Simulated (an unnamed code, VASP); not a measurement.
In2AsN: VASP beside the unnamed code

```
N In As
1.0
     3.97652    0.00000    0.00000
     0.00000    3.97652    0.00000
     0.00000    0.00000   10.70465
N In As
2 4 2
Direct
  0.50000 0.00000 0.09172
  0.00000 0.50000 0.90828
  0.50000 0.50000 0.00000
  0.00000 0.00000 0.80808
  0.50000 0.50000 0.50000
  0.00000 0.00000 0.19192
  0.50000 0.00000 0.65347
  0.00000 0.50000 0.34653
```

Alike in both runs: task single point; functional PBE; k mesh 6 × 6 × 4; occupations fermi-dirac, width 0.02 eV; no spin polarisation.

|  | VASP | unnamed code |
| --- | --- | --- |
| version | VASP 6.6.1 | unnamed code |
| potentials or method | VASP PAW PBE potentials, release 64 (N, In_d, As) | plane waves, PAW |
| plane-wave cutoff (eV) | 600 | 420 |
| valence electrons in the cell | 72 | 92 |

```csv
,VASP,unnamed code,unnamed code less VASP
pressure (GPa),2.9,2.8,-0.13
rms of the force components (eV/Å),0.009,0.008,-0.0016
```

VASP's potentials hold 72 valence electrons a cell and the unnamed code's 92, so a difference there can come from the potentials and not from the codes.

Cost of the runs:

|  | VASP | unnamed code |
| --- | --- | --- |
| wall time | not given | 19 s |
| run on | 1 core | 4 threads |
| processor | virtual AMD Turin | Arm Neoverse V2 |
| launch command | `mpirun -np 1 vasp_std > vasp.out` | `dft run input.yaml --threads 4 --pin off --max-ram 6451MiB --backend cpu --events-out ev --progress --plain --runs-dir out` |

Each run was timed once on a shared host, so it is rough. A run may also have computed things that aren't shown. The unnamed code was a development build. These times show the scale of the cost.
